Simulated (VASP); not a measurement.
# Al in VASP: notebook

The runs below take Al through single point, with PBE.

All numbers are computed with VASP 6.6.1; they aren't measurements. Logs are shortened: lines on timing, memory, paths and dates and some standing lists are left out, and cuts for length are marked.

### Step 1. The cell of the first run

The structure is tetragonal, space group I4/mmm (No. 139). The conventional cell has a = 2.873 Å, b = 2.873 Å, c = 4.014 Å, α = 90.00°, β = 90.00°, γ = 90.00°. Within 3.8 Å of Al (site symmetry 4/mmm) lie 12 Al at 2.86 to 2.87 Å.

### Step 2. Single point, PBE

File INCAR:

```
PREC = Accurate
ENCUT = 520
EDIFF = 1E-6
ISMEAR = 0
SIGMA = 0.1
LREAL = False
LASPH = True
NELM = 80
ALGO = Fast
ISIF = 2
LWAVE = False
LCHARG = True
GGA = PE
LELF = True
LVHAR = True
NBANDS = 10
ISYM = 0
```

File KPOINTS:

```
Automatic mesh
0
Gamma
  9 9 17
```

File POSCAR:

```
Al
1.0
    4.0626003656      0.0000000000      0.0000000000
    0.0000000000      4.0626003656      0.0000000000
   -2.0313001828      0.0000000000      2.0072026862
Al
2
Direct
    0.0000000000      0.0000000000      0.0000000000
    0.5000000000      0.5000000000      0.0000000000
```

Potentials or basis: VASP PAW PBE potentials, release 64 (Al).

Started as:

```bash
$ cat potpaw_PBE.64/Al/POTCAR > POTCAR
$ mpirun -np 1 vasp_std > vasp.out
```

OUTCAR:

```text
PREC = Accurate
   ENCUT = 520
   EDIFF = 1E-6
   ISMEAR = 0
   LREAL = False
   LASPH = True
   NELM = 80
   ISIF = 2
   GGA = PE
   ISYM = 0

 ion  position               nearest neighbor table
   1  0.000  0.000  0.000-   2 2.86   2 2.86   2 2.86   2 2.86   2 2.87   2 2.87   2 2.87   2 2.87

   2  0.500  0.500  0.000-   1 2.86   1 2.86   1 2.86   1 2.86   1 2.87   1 2.87   1 2.87   1 2.87

IMPORTANT INFORMATION: All symmetrisations will be switched off!
NOSYMM: (Re-)initialisation of all symmetry stuff for point group C_1.

----------------------------------------------------------------------------------------

                                     Primitive cell

  volume of cell :      33.1283

  direct lattice vectors                    reciprocal lattice vectors
     4.062600366  0.000000000  0.000000000     0.246147765  0.000000000  0.249102895
     0.000000000  4.062600366  0.000000000     0.000000000  0.246147765  0.000000000
    -2.031300183  0.000000000  2.007202686     0.000000000  0.000000000  0.498205790

  length of vectors
     4.062600366  4.062600366  2.855703601     0.350201334  0.246147765  0.498205790

  position of ions in fractional coordinates (direct lattice)
     0.000000000  0.000000000  0.000000000
     0.500000000  0.500000000  0.000000000

  ion indices of the primitive-cell ions
   primitive index   ion index
                 1           1
                 2           2

----------------------------------------------------------------------------------------

 KPOINTS: Automatic mesh

Automatic generation of k-mesh.
 Grid dimensions read from file:
 generate k-points for:    9    9   17

 Generating k-lattice:

  Cartesian coordinates                     Fractional coordinates (reciprocal lattice)
     0.027349752  0.000000000  0.027678099     0.111111111  0.000000000  0.000000000
     0.000000000  0.027349752  0.000000000     0.000000000  0.111111111  0.000000000
     0.000000000  0.000000000  0.029306223     0.000000000  0.000000000  0.058823529

  Length of vectors
     0.038911259  0.027349752  0.029306223

  Shift w.r.t. Gamma in fractional coordinates (k-lattice)
     0.000000000  0.000000000  0.000000000

 -----------------------------------------------------------------------------
|                                                                             |
|           W    W    AA    RRRRR   N    N  II  N    N   GGGG   !!!           |
|           W    W   A  A   R    R  NN   N  II  NN   N  G    G  !!!           |
|           W    W  A    A  R    R  N N  N  II  N N  N  G       !!!           |
|           W WW W  AAAAAA  RRRRR   N  N N  II  N  N N  G  GGG   !            |
|           WW  WW  A    A  R   R   N   NN  II  N   NN  G    G                |
|           W    W  A    A  R    R  N    N  II  N    N   GGGG   !!!           |
|                                                                             |
|     Your reciprocal lattice and k-lattice belong to different lattice       |
|     classes:                                                                |
|                                                                             |
|        The reciprocal lattice is base centered orthorhombic,                |
|        whereas your k-lattice is simple monoclinic.                         |
|                                                                             |
|     Results are often still useful ...                                      |
|                                                                             |
 -----------------------------------------------------------------------------

 WARNING: IBZKPT: internal override: KBLOWUP is changed to .FALSE.
      ... skipping the blow-up phase ...

 Subroutine IBZKPT returns following result:
 ===========================================

 Found    689 irreducible k-points:

 Following reciprocal coordinates:
            Coordinates               Weight
  0.000000  0.000000  0.000000      1.000000
  0.111111  0.000000  0.000000      2.000000
  0.222222  0.000000  0.000000      2.000000
  0.333333  0.000000  0.000000      2.000000
  0.444444  0.000000  0.000000      2.000000
  0.000000  0.111111  0.000000      2.000000
[... 16 lines left out ...]
 -0.111111  0.222222 -0.000000      2.000000
  0.000000  0.333333  0.000000      2.000000
 [... further k-points ...]
   k-points           NKPTS =    689   k-points in BZ     NKDIM =    689   number of bands    NBANDS=     10
   number of dos      NEDOS =    301   number of ions     NIONS =      2
   total plane-waves  NPLWV =  21600
   dimension x,y,z NGX =    30 NGY =   30 NGZ =   24
   dimension x,y,z NGXF=    60 NGYF=   60 NGZF=   48
   ions per type =               2
   NGX,Y,Z   is equivalent  to a cutoff of  12.28, 12.28, 13.97 a.u.
   NGXF,Y,Z  is equivalent  to a cutoff of  24.55, 24.55, 27.94 a.u.
 SYSTEM =  unknown system
   PREC   = accura    normal or accurate (medium, high low for compatibility)
   ISTART =      0    job   : 0-new  1-cont  2-samecut
   ICHARG =      2    charge: 1-file 2-atom 10-const
   ISPIN  =      1    spin polarized calculation?
   LNONCOLLINEAR =      F non collinear calculations
   LSORBIT =      F    spin-orbit coupling
   LASPH  =      T    aspherical Exc in radial PAW
   ENCUT  =  520.0 eV  38.22 Ry    6.18 a.u.   7.55  7.55  5.31*2*pi/ulx,y,z
   NELM   =     80;   NELMIN=  2; NELMDL= -5     # of ELM steps
   EDIFF  = 0.1E-05   stopping-criterion for ELM
   LREAL  =      F    real-space projection
   EDIFFG = 0.1E-04   stopping-criterion for IOM
   NSW    =      0    number of steps for IOM
   IBRION =     -1    ionic relax: 0-MD 1-quasi-New 2-CG
   NFREE  =      0    steps in history (QN), initial steepest desc. (CG)
   ISIF   =      2    stress and relaxation
   ISYM   =      0    0-nonsym 1-usesym 2-fastsym
   POTIM  = 0.5000    time-step for ionic-motion
   TEBEG  =    0.0;   TEEND  =   0.0 temperature during run
   PSTRESS=    0.0 pullay stress
   NELECT =       6.0000    total number of electrons
   NUPDOWN=      -1.0000    fix difference up-down
   EMIN   =  10.00;   EMAX   =-10.00  energy-range for DOS
   EFERMI =   0.00;   METHOD = LEGACY
   ISMEAR =     0;   SIGMA  =   0.10  broadening in eV -4-tet -1-fermi 0-gaus
   EFERMI_NEDOS =   21; number of points for ismear=-14 and -15
   IALGO  =     68    algorithm
   IMIX   =      4    mixing-type and parameters
     AMIX     =   0.40;   BMIX     =  1.00
     AMIX_MAG =   1.60;   BMIX_MAG =  1.00
  volume/ion in A,a.u.               =      16.56       111.78
  Fermi-wavevector in a.u.,A,eV,Ry     =   0.926244  1.750347 11.672820  0.857928
  Thomas-Fermi vector in A             =   2.052185
   LORBIT       =      0    0 simple, 1 ext, 2 COOP (PROOUT), +10 PAW based schemes
   GGA     = PE    functional components
   LHFCALC =     F    Hartree Fock is set to
   AEXX    =    0.0000 exact exchange contribution
   IVDW    =     0    specifies the selected vdW correction
   LEPSILON=     F    determine dielectric tensor
   LRPA    =     F    only Hartree local field effects (RPA)
 non-spin polarized calculation
 RMM-DIIS sequential band-by-band and
 Gauss-broadening in eV      SIGMA  =   0.10
  energy-cutoff  :      520.00
  volume of cell :       33.13
 maximum number of plane-waves:       907
 NGX is ok and might be reduce to    30

 number of electron       6.0000000 magnetization

 Free energy of the ion-electron system (eV)
  ---------------------------------------------------
  ext. energy  EPLUGINS =         0.00000000
  ---------------------------------------------------
  free energy    TOTEN  =        -7.48872156 eV

  energy without entropy =       -7.48458242  energy(sigma->0) =       -7.48665199

 E-fermi :   7.9598     XC(G=0): -10.1824

 val. band max:        7.9492736145   @ k =  -0.2222   0.0000   0.2941
 cond. band min:       7.9674926154   @ k =  -0.1111  -0.1111   0.1176
 fundamental gap:      0.0182190008
 Fermi energy:         7.9597626949

 k-point     1 :       0.0000    0.0000    0.0000
  band No.  band energies     occupation
      1      -3.1478      2.00000
      2       4.9886      2.00000
      3       6.2782      2.00000
      4      13.2643      0.00000
      5      13.5691      0.00000
      6      13.6523      0.00000
      7      17.0663      0.00000
      8      20.5158      0.00000
      9      20.5167      0.00000
     10      20.6457      0.00000

 k-point     2 :       0.1111    0.0000    0.0000
  band No.  band energies     occupation
      1      -2.9238      2.00000
      2       5.1939      2.00000
      3       6.4940      2.00000
      4      10.4635      0.00000
      5      13.7998      0.00000
      6      15.0805      0.00000
      7      18.0897      0.00000
      8      18.7017      0.00000
      9      18.9550      0.00000
     10      20.7990      0.00000

 k-point     3 :       0.2222    0.0000    0.0000
  band No.  band energies     occupation
      1      -2.2540      2.00000
      2       5.8105      2.00000
      3       7.0130      2.00000
      4       7.5897      2.00000
      5      14.3722      0.00000
      6      15.0851      0.00000
      7      15.9652      0.00000
      8      16.2070      0.00000
      9      21.4482      0.00000
     10      22.3036      0.00000

 k-point     4 :       0.3333    0.0000    0.0000
  band No.  band energies     occupation
      1      -1.1445      2.00000
      2       4.6923      2.00000
      3       6.8397      2.00000
      4       8.2737      0.00001
      5      12.4139      0.00000
      6      13.7886      0.00000
      7      15.3282      0.00000
      8      17.1000      0.00000
      9      20.4520      0.00000
     10      22.5201      0.00000

 k-point     5 :       0.4444    0.0000    0.0000
  band No.  band energies     occupation
      1       0.3943      2.00000
      2       2.3478      2.00000
      3       8.2832      0.00000
      4       9.7523      0.00000
      5      10.1420      0.00000
      6      11.6089      0.00000
      7      16.6687      0.00000
      8      18.3883      0.00000
      9      18.5935      0.00000
     10      20.4216      0.00000

 k-point     6 :       0.0000    0.1111    0.0000
  band No.  band energies     occupation
      1      -3.0371      2.00000
      2       3.7230      2.00000
      3       7.7358      1.99846
      4      13.3735      0.00000
      5      13.6629      0.00000
      6      13.7464      0.00000
      7      17.1673      0.00000
      8      19.5006      0.00000
      9      19.6058      0.00000
     10      19.7753      0.00000
[... 183 lines left out ...]
 k-point    21 :      -0.3333    0.2222    0.0000
  band No.  band energies     occupation
      1      -0.7084      2.00000
      2       4.0881      2.00000
      3       5.1391      2.00000
      4       9.7787      0.00000
      5      11.7539      0.00000
      6      15.7073      0.00000
      7      16.9917      0.00000
      8      17.4943      0.00000
      9      19.9585      0.00000
     10      20.8787      0.00000

 k-point    22 :      -0.2222    0.2222   -0.0000
  band No.  band energies     occupation
      1      -1.8145      2.00000
      2       3.0285      2.00000
      3       7.8358      1.92053
      4      10.7256      0.00000
      5      12.4314      0.00000
      6      14.7498      0.00000
      7      16.3805      0.00000
      8      18.8805      0.00000
      9      19.0289      0.00000
     10      22.3423      0.00000

 k-point    23 :      -0.1111    0.2222   -0.0000
  band No.  band energies     occupation
      1      -2.4822      2.00000
      2       2.3840      2.00000
      3      10.0458      0.00000
      4      10.8961      0.00000
      5      14.1764      0.00000
      6      15.3801      0.00000
      7      15.5004      0.00000
      8      18.3994      0.00000
      9      19.3328      0.00000
     10      19.6073      0.00000

 k-point    24 :       0.0000    0.3333    0.0000
  band No.  band energies     occupation
      1      -2.1545      2.00000
      2       0.7822      2.00000
      3      12.2094      0.00000
      4      14.2440      0.00000
      5      14.4142      0.00000
      6      14.5002      0.00000
      7      16.9483      0.00000
      8      17.0419      0.00000
      9      17.1243      0.00000
     10      17.9541      0.00000

 [... further k-points ...]
[... 5 lines left out ...]
  --------------------------------------------------------------------------------------
  -------------------------------------------------------------------------------------
  Total       -0.0920055     -0.2656963      0.1561060     -0.0000000      0.0000000      0.1314760
  in kB       -4.4496422    -12.8498108      7.5497167     -0.0000007      0.0000000      6.3585443
  external PRESSURE =      -3.2499121 kB  Pullay stress =       0.0000000 kB

 VOLUME and BASIS-vectors are now :
 -----------------------------------------------------------------------------
  energy-cutoff  :      520.00
  volume of cell :       33.13
      direct lattice vectors                 reciprocal lattice vectors
     4.062600366  0.000000000  0.000000000     0.246147765  0.000000000  0.249102895
     0.000000000  4.062600366  0.000000000     0.000000000  0.246147765  0.000000000
    -2.031300183  0.000000000  2.007202686     0.000000000  0.000000000  0.498205790

 POSITION                                       TOTAL-FORCE (eV/Angst)
 -----------------------------------------------------------------------------------
      0.00000      0.00000      0.00000        -0.000000     -0.000000     -0.000000
      2.03130      2.03130      0.00000         0.000000      0.000000      0.000000
 -----------------------------------------------------------------------------------
    total drift:                               -0.000000     -0.000000     -0.000000

  FREE ENERGIE OF THE ION-ELECTRON SYSTEM (eV)
  ---------------------------------------------------
  free  energy   TOTEN  =        -7.4887215594 eV

  energy  without entropy=       -7.4845824240  energy(sigma->0) =       -7.48665199
```

Wall time 1.8 min (1 thread of Intel Xeon Platinum 8488C (Sapphire Rapids), shared host); peak memory 0.29 GiB.

Results:

```yaml
Free_energy: -7.4887 eV
Pressure: -0.3 GPa
Band_gap_on_the_k_mesh: zero (bands 3 and 4 overlap by 10.61 eV)
```

### Step 3. Single point, PBE

This run uses another cell than the first one, of 16.67 Å³/atom.

File INCAR:

```
PREC     = Accurate       # precision mode
ENCUT    = 520            # plane-wave cutoff, eV
EDIFF    = 1E-6           # SCF threshold, eV
ISMEAR   = 0              # smearing method
SIGMA    = 0.1            # smearing width, eV
LREAL    = F              # projectors in reciprocal space
LASPH    = T              # aspherical terms in the spheres
NELM     = 80             # most SCF steps
ALGO     = Fast           # electronic algorithm
ISIF     = 2              # what is computed and relaxed
LWAVE    = F              # write WAVECAR
LCHARG   = F              # write CHGCAR
GGA      = PE             # functional
NBANDS   = 10             # bands
ISYM     = 0
```

File KPOINTS:

```
regular mesh
0
Gamma
  9 9 17
```

File POSCAR:

```
Al
1.0
    4.0625588762      0.0000000000      0.0183605059
    0.0000000000      4.0626003656      0.0000000000
   -2.0222080913      0.0000000000      2.0114602010
Al
2
Direct
    0.0000000000      0.0000000000      0.0000000000
    0.5000000000      0.5000000000      0.0000000000
```

Potentials or basis: VASP PAW PBE potentials, release 64 (Al).

Started as:

```bash
$ cat potpaw_PBE.64/Al/POTCAR > POTCAR
$ mpirun -np 1 vasp_std > vasp.out
```

It took 1.8 min on 1 thread of Intel Xeon Platinum 8488C (Sapphire Rapids), shared host; peak memory 0.3 GiB.

The run converged. Its results:

| Property | Result |
| --- | --- |
| Free energy | -7.4899 eV |
| Pressure | -0.8 GPa |
| Band gap on the k mesh | zero (bands 3 and 4 overlap by 10.69 eV) |

Stress tensor (GPa, compression positive):
```
-0.76  0.00  0.01
 0.00 -1.70  0.00
 0.01  0.00 -0.04
```

Levels at points of the mesh, in eV from the Fermi level:
| k point | band 1 | band 2 | band 3 | band 4 | band 5 | band 6 |
| --- | --- | --- | --- | --- | --- | --- |
| (0.00, 0.00, 0.00) | -11.07 | -2.93 | -1.64 | 5.27 | 5.41 | 5.74 |
